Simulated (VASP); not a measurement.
# TaS2 in VASP: single point with PBE+D3(BJ)

Aim: the single point of TaS2 with PBE+D3(BJ).

Program: VASP 6.6.1. These are calculated values, not measurements. Logs are shortened: lines on timing, memory, paths and dates and some standing lists are left out, and cuts for length are marked.

## Step 1: The cell of the first run

The cell holds a slab with vacuum, 3 atoms: a = 3.302 Å, b = 3.302 Å, c = 25.920 Å, α = 90.00°, β = 90.00°, γ = 120.00°.

## Step 2: Single point, PBE+D3(BJ)

Contents of INCAR:

```
SYSTEM = TaS2
PREC = Accurate
ENCUT = 400
EDIFF = 1E-6
ISMEAR = 0
SIGMA = 0.04
LREAL = .FALSE.
LASPH = .TRUE.
NELM = 120
ALGO = Normal
ISIF = 2
LWAVE = .FALSE.
LCHARG = .FALSE.
LDIPOL = .TRUE.
IDIPOL = 3
DIPOL = 0.5 0.5 0.361
GGA = PE
IVDW = 12
NBANDS = 18
GGA_COMPAT = .FALSE.
NELMDL = -8
```

Contents of KPOINTS:

```
Automatic mesh
0
G
  12 12 1
  0 0 0
```

Contents of POSCAR:

```
TaS2
1.0
    3.3015180142      0.0000000000      0.0000000000
   -1.6507590071      2.8591984714      0.0000000000
    0.0000000000      0.0000000000     25.9200000000
S Ta
2 1
Direct
    0.6666666667      0.3333333333      0.3002981123
    0.6666666667      0.3333333333      0.4213591962
    0.3333333333      0.6666666667      0.3609428496
```

Potentials or basis: VASP PAW PBE potentials, release 64 (S, Ta_pv).

Run with:

```console
$ cat potpaw_PBE.64/S/POTCAR potpaw_PBE.64/Ta_pv/POTCAR > POTCAR
$ mpirun -np 1 vasp_std > vasp.out
```

OUTCAR:

```text
SYSTEM = TaS2
   PREC = Accurate
   ENCUT = 400
   EDIFF = 1E-6
   ISMEAR = 0
   LREAL = .FALSE.
   LASPH = .TRUE.
   NELM = 120
   ISIF = 2
   GGA = PE
   IVDW = 12
   NELMDL = -8
 IVDW          = 12

 ion  position               nearest neighbor table
   1  0.667  0.333  0.300-   3 2.47   3 2.47   3 2.47
   2  0.667  0.333  0.421-   3 2.47   3 2.47   3 2.47
   3  0.333  0.667  0.361-   2 2.47   2 2.47   2 2.47   1 2.47   1 2.47   1 2.47

  LATTYP: Found a hexagonal cell.
 ALAT       =     3.3015180142
 C/A-ratio  =     7.8509339911

  Lattice vectors:

 A1 = (   3.3015180142,   0.0000000000,   0.0000000000)
 A2 = (  -1.6507590071,   2.8591984714,   0.0000000000)
 A3 = (   0.0000000000,   0.0000000000,  25.9200000000)

Analysis of symmetry for initial positions (statically):
=====================================================================
 Subroutine PRICEL returns:
 Original cell was already a primitive cell.

 Routine SETGRP: Setting up the symmetry group for a
 hexagonal supercell.

 Subroutine GETGRP returns: Found  6 space group operations
 (whereof  6 operations were pure point group operations)
 out of a pool of 24 trial point group operations.

The static configuration has the point symmetry C_3v.

Analysis of symmetry for dynamics (positions and initial velocities):
=====================================================================
 Subroutine PRICEL returns:
 Original cell was already a primitive cell.

 Routine SETGRP: Setting up the symmetry group for a
 hexagonal supercell.

 Subroutine GETGRP returns: Found  6 space group operations
 (whereof  6 operations were pure point group operations)
 out of a pool of 24 trial point group operations.

The dynamic configuration has the point symmetry C_3v.

 Subroutine INISYM returns: Found  6 space group operations
 (whereof  6 operations are pure point group operations),
 and found     1 'primitive' translations

----------------------------------------------------------------------------------------

                                     Primitive cell

  volume of cell :     244.6769

  direct lattice vectors                    reciprocal lattice vectors
     3.301518014  0.000000000  0.000000000     0.302890972  0.174874184  0.000000000
    -1.650759007  2.859198471  0.000000000     0.000000000  0.349748368  0.000000000
     0.000000000  0.000000000 25.920000000     0.000000000  0.000000000  0.038580247

  length of vectors
     3.301518014  3.301518014 25.920000000     0.349748368  0.349748368  0.038580247

  position of ions in fractional coordinates (direct lattice)
[... 83 lines left out ...]
   POTIM  = 0.5000    time-step for ionic-motion
   TEBEG  =    0.0;   TEEND  =   0.0 temperature during run
   PSTRESS=    0.0 pullay stress
   NELECT =      23.0000    total number of electrons
   NUPDOWN=      -1.0000    fix difference up-down
   EMIN   =  10.00;   EMAX   =-10.00  energy-range for DOS
   EFERMI =   0.00;   METHOD = LEGACY
   ISMEAR =     0;   SIGMA  =   0.04  broadening in eV -4-tet -1-fermi 0-gaus
   EFERMI_NEDOS =   21; number of points for ismear=-14 and -15
   IALGO  =     38    algorithm
   IMIX   =      4    mixing-type and parameters
     AMIX     =   0.40;   BMIX     =  1.00
     AMIX_MAG =   1.60;   BMIX_MAG =  1.00
  volume/ion in A,a.u.               =      81.56       550.39
  Fermi-wavevector in a.u.,A,eV,Ry     =   0.744366  1.406648  7.538724  0.554081
  Thomas-Fermi vector in A             =   1.839700
   LORBIT       =      0    0 simple, 1 ext, 2 COOP (PROOUT), +10 PAW based schemes
   GGA     = PE    functional components
   LHFCALC =     F    Hartree Fock is set to
   AEXX    =    0.0000 exact exchange contribution
   IVDW    =    12    specifies the selected vdW correction
   LEPSILON=     F    determine dielectric tensor
   LRPA    =     F    only Hartree local field effects (RPA)
 non-spin polarized calculation
 Gauss-broadening in eV      SIGMA  =   0.04
  energy-cutoff  :      400.00
  volume of cell :      244.68
 maximum number of plane-waves:      4525
 NGX is ok and might be reduce to    24
   NGX = 11   NGY = 11   NGZ = 85

 number of electron      22.9999994 magnetization

 dipolmoment           0.000000      0.000000     -0.000717 electrons x Angstroem

 Free energy of the ion-electron system (eV)
  ---------------------------------------------------
  ext. energy  EPLUGINS =         0.00000000
  ---------------------------------------------------
  free energy    TOTEN  =       -23.20310517 eV

  energy without entropy =      -23.20182678  energy(sigma->0) =      -23.20246597

 E-fermi :  -3.3847     XC(G=0):  -2.8702

 val. band max:       -3.3847724357   @ k =   0.2500  -0.0000   0.0000
 cond. band min:      -3.3232314402   @ k =   0.3333   0.1667   0.0000
 fundamental gap:      0.0615409955
 Fermi energy:        -3.3847484524

 k-point     1 :       0.0000    0.0000    0.0000
  band No.  band energies     occupation
      1     -37.8662      2.00000
      2     -37.7394      2.00000
      3     -37.7394      2.00000
      4     -17.4648      2.00000
      5     -15.8990      2.00000
      6      -9.0400      2.00000
[... 376 lines left out ...]
      5     -15.2446      2.00000
      6      -8.3942      2.00000
[... 10 lines left out ...]
     17       3.6973      0.00000
     18       3.9558      0.00000

------------------------ aborting loop because EDIFF is reached ----------------------------------------

 vacuum level on the upper side and lower side of the slab       (xc-potential included)        -0.013         0.000

 Edisp (eV)   -0.87096

 E8    (eV) :    -0.3972

  FORCE on cell =-STRESS in cart. coord.  units (eV):
  Direction    XX          YY          ZZ          XY          YZ          ZX
  --------------------------------------------------------------------------------------
  -------------------------------------------------------------------------------------
  Total       0.29422     0.29422     0.10742     0.00000     0.00000     0.00000
  in kB       1.92659     1.92659     0.70343     0.00000     0.00000     0.00000
  external pressure =        1.52 kB  Pullay stress =        0.00 kB

 VOLUME and BASIS-vectors are now :
 -----------------------------------------------------------------------------
  energy-cutoff  :      400.00
  volume of cell :      244.68
      direct lattice vectors                 reciprocal lattice vectors
     3.301518014  0.000000000  0.000000000     0.302890972  0.174874184  0.000000000
    -1.650759007  2.859198471  0.000000000     0.000000000  0.349748368  0.000000000
     0.000000000  0.000000000 25.920000000     0.000000000  0.000000000  0.038580247

 POSITION                                       TOTAL-FORCE (eV/Angst)
 -----------------------------------------------------------------------------------
      1.65076      0.95307      7.78373         0.000000      0.000000     -0.007144
      1.65076      0.95307     10.92163         0.000000      0.000000      0.078020
     -0.00000      1.90613      9.35564        -0.000000     -0.000000     -0.070875
 -----------------------------------------------------------------------------------
    total drift:                               -0.000000      0.000000     -0.000050

  FREE ENERGIE OF THE ION-ELECTRON SYSTEM (eV)
  ---------------------------------------------------
  free  energy   TOTEN  =       -24.0740674885 eV

  energy  without entropy=      -24.0727891004  energy(sigma->0) =      -24.07342829

 vacuum level on the upper side and lower side of the slab         2.488         2.502
```

OSZICAR:

```text
N       E                     dE             d eps       ncg     rms          rms(c)
DAV:   1     0.123680148658E+03    0.12368E+03   -0.92184E+03   852   0.756E+02
DAV:   2    -0.108374096854E+02   -0.13452E+03   -0.13174E+03   892   0.182E+02
DAV:   3    -0.245494715417E+02   -0.13712E+02   -0.13643E+02  1028   0.578E+01
DAV:   4    -0.247526372513E+02   -0.20317E+00   -0.20257E+00   998   0.835E+00
[... 17 lines left out ...]
DAV:  22    -0.232030814852E+02   -0.22212E-04   -0.55975E-07   708   0.312E-03    0.380E-03
DAV:  23    -0.232030968521E+02   -0.15367E-04   -0.48750E-07   744   0.284E-03    0.143E-03
DAV:  24    -0.232031018820E+02   -0.50299E-05   -0.13649E-07   706   0.170E-03    0.123E-03
DAV:  25    -0.232031045713E+02   -0.26893E-05   -0.67440E-08   676   0.841E-04    0.743E-04
DAV:  26    -0.232031051675E+02   -0.59619E-06   -0.80868E-09   468   0.368E-04
   1 F= -.24074067E+02 E0= -.24073428E+02  d E =-.127839E-02
```

stdout:

```text
POSCAR found type information on POSCAR S Ta
 POSCAR found :  2 types and       3 ions
 scaLAPACK will be used
 LDA part: xc-table for (Slater+PW92), standard interpolation
 POSCAR, INCAR and KPOINTS ok, starting setup
 FFT: planning ... GRIDC
 FFT: planning ... GRID_SOFT
 FFT: planning ... GRID
 WAVECAR not read
 entering main loop
```

Wall time 96 s (1 thread of Intel Xeon Platinum 8375C at 2.90GHz (Ice Lake), shared host); peak memory 0.33 GiB.

Results:

```yaml
Free_energy: -24.0741 eV
Largest_force: 0.078 eV/Å
Band_gap_on_the_k_mesh: zero (an odd number of electrons rules out a gap without spin polarisation)
Dispersion_energy_per_atom: -0.290 eV
```

Forces on the atoms (eV/Å):
```
S    0.000  0.000 -0.007
S    0.000  0.000  0.078
Ta   0.000  0.000 -0.071
```

Caveat: spin-orbit coupling is left out, which moves the levels of the heavy elements.
